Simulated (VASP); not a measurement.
A run of VASP 6.6.1 is set up as follows.

INCAR

```
SYSTEM = ZrC
ALGO     = Normal         ! electronic algorithm
EDIFF    = 1E-6           ! SCF threshold, eV
ENCUT    = 600            ! plane-wave cutoff, eV
GGA      = PE             ! functional
GGA_COMPAT= .False.      
ISIF     = 2              ! what is computed and relaxed
ISMEAR   = -1             ! smearing method
ISPIN    = 2              ! spin polarisation
LASPH    = .True.         ! aspherical terms in the spheres
LCHARG   = .False.        ! write CHGCAR
LMAXMIX  = 4              ! l up to which the mixer works
LORBIT   = 11             ! projections on sites
LREAL    = .False.        ! projectors in reciprocal space
LWAVE    = .False.        ! write WAVECAR
MAGMOM   = 0 0            ! initial moments
NBANDS   = 19             ! bands
NELM     = 200            ! most SCF steps
PREC     = Accurate       ! precision mode
SIGMA    = 0.1            ! smearing width, eV
```

File KPOINTS:

```
k-points
0
Gamma
  6 6 6
  0 0 0
```

The input POSCAR:

```
ZrC
1.0
    0.0000000000      2.4745000000      2.4745000000
    2.4745000000      0.0000000000      2.4745000000
    2.4745000000      2.4745000000      0.0000000000
Zr C
1 1
Direct
    0.0000000000      0.0000000000      0.0000000000
    0.5000000000      0.5000000000      0.5000000000
```

Potentials or basis: VASP PAW PBE potentials, release 64 (Zr_sv, C).

Run with:

```bash
$ cat potpaw_PBE.64/Zr_sv/POTCAR potpaw_PBE.64/C/POTCAR > POTCAR
$ mpirun -np 1 vasp_std > vasp.out
```

Question: Estimate the pressure.

Answer: -24.3 GPa.

Question: What does it give for the net moment?

Answer: 0.00 μB per cell.

Caveat: the k points lie up to 0.37 Å⁻¹ apart, too coarse for converged energies and pressures of a metal.

The PBE single point behind this (2 atoms in its input) took 17 s (wall time) on one MPI rank of Intel Xeon 8481C. The host was shared, so the time is rough.
